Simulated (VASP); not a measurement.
Set up this calculation in VASP 6.6.1, as the native input.

| Property | Result |
| --- | --- |
| Task | single point |
| Functional | HSE06 |
| Potentials or basis | VASP PAW PBE potentials, release 64 (Fe, Al) |
| Cutoff | 520 eV |
| k mesh | 4 × 4 × 4 |
| Occupations | fermi-dirac, width 0.1 eV |
| Spin | no spin polarisation |
| Dipole correction | no |
| Grid for exact exchange (PRECFOCK) | Normal |
| Further INCAR settings | ALGO = Normal; EDIFF = 1e-07; NBANDS = 12 |
| Share of exact exchange | 0.25 |
| Screening parameter | 0.2079 1/Å |

AlFe (CsCl type):

```
Fe Al
1.0
     2.87953    0.00000    0.00000
     0.00000    2.87953    0.00000
     0.00000    0.00000    2.87953
Fe Al
1 1
Cartesian
  0.0000 0.0000 0.0000
  1.4398 1.4398 1.4398
```

These files were run (other wordings do the same):

POSCAR

```
AlFe
1.0
    2.8795349538      0.0000000000      0.0000000000
    0.0000000000      2.8795349538      0.0000000000
    0.0000000000      0.0000000000      2.8795349538
Fe Al
1 1
Direct
    0.0000000000      0.0000000000      0.0000000000
    0.5000000000      0.5000000000      0.5000000000
```

INCAR.step1

```
ALGO = Normal ; EDIFF = 1E-5
ENCUT = 520 ; GGA = PE
ISIF = 2 ; ISMEAR = -1
LASPH = T ; LCHARG = F
LREAL = F ; LWAVE = T
NBANDS = 12 ; NELM = 100
PREC = Accurate ; SIGMA = 0.1
```

INCAR.step2

```
ALGO = Normal ; EDIFF = 1E-7
ENCUT = 520 ; GGA = PE
HFSCREEN = 0.2079 ; ISIF = 2
ISMEAR = -1 ; ISTART = 1
LASPH = T ; LCHARG = F
LHFCALC = T ; LREAL = F
LWAVE = F ; NBANDS = 12
NELM = 100 ; PREC = Accurate
PRECFOCK = Normal ; SIGMA = 0.1
```

KPOINTS

```
k-points
0
Gamma
  4 4 4
```

Potentials or basis: VASP PAW PBE potentials, release 64 (Fe, Al).

Command:

```bash
$ cat potpaw_PBE.64/Fe/POTCAR potpaw_PBE.64/Al/POTCAR > POTCAR
$ cp INCAR.step1 INCAR
$ mpirun -np 1 vasp_std > vasp.out
$ cp INCAR.step2 INCAR
$ mpirun -np 1 vasp_std > vasp.out
```

It gave:

- Pressure: -11.8 GPa
- Band gap on the k mesh: zero (an odd number of electrons rules out a gap without spin polarisation)

Caveat: the k points lie up to 0.55 Å⁻¹ apart, too coarse for converged energies and pressures of a metal; the PAW data sets were made with another functional, which shifts forces and pressure a little; the run has no spin polarisation.

It took 4.8 min on 1 thread of AMD EPYC 7R43 64-Core Processor (Zen 3), on a shared host, peak memory 0.21 GiB.
